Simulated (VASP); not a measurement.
Input of a VASP 6.6.1 run:

File INCAR:

```
SYSTEM = Si
ALGO     = Normal         ! electronic algorithm
EDIFF    = 1E-6           ! SCF threshold, eV
ENCUT    = 500            ! plane-wave cutoff, eV
GGA      = PE             ! functional
GGA_COMPAT= .FALSE.      
ISIF     = 2              ! what is computed and relaxed
ISMEAR   = 0              ! smearing method
IVDW     = 12             ! dispersion correction
LASPH    = .TRUE.         ! aspherical terms in the spheres
LCHARG   = .FALSE.        ! write CHGCAR
LREAL    = .FALSE.        ! projectors in reciprocal space
LWAVE    = .FALSE.        ! write WAVECAR
NBANDS   = 11             ! bands
NELM     = 120            ! most SCF steps
PREC     = Accurate       ! precision mode
SIGMA    = 0.1            ! smearing width, eV
```

Contents of KPOINTS:

```
k-points
0
G
  6 6 6
  0 0 0
```

POSCAR

```
Si
1.0
    0.0000000000      2.7135600000      2.7135600000
    2.7135600000      0.0000000000      2.7135600000
    2.7135600000      2.7135600000      0.0000000000
Si
2
Direct
    0.7500000000      0.7500000000      0.7500000000
    0.5000000000      0.5000000000      0.5000000000
```

Potentials or basis: VASP PAW PBE potentials, release 64 (Si).

Run with:

```console
$ cat potpaw_PBE.64/Si/POTCAR > POTCAR
$ mpirun -np 1 vasp_std > vasp.out
```

Problem. What does it give for the band gap on the k mesh?

Solution. 0.70 eV (least direct gap 2.56 eV).

Problem. Estimate the pressure.

Solution. -0.3 GPa.

Problem. What does it give for the dispersion energy per atom?

Solution. -0.315 eV.

A k mesh can miss the band edges. Expect the measured gap to be larger: semilocal functionals such as PBE lack the derivative discontinuity.

Timing: the PBE+D3(BJ) single point behind this (2 atoms in its input) took 12 s (wall time) on one MPI rank of Intel Xeon 8481C. The host was shared with other jobs.
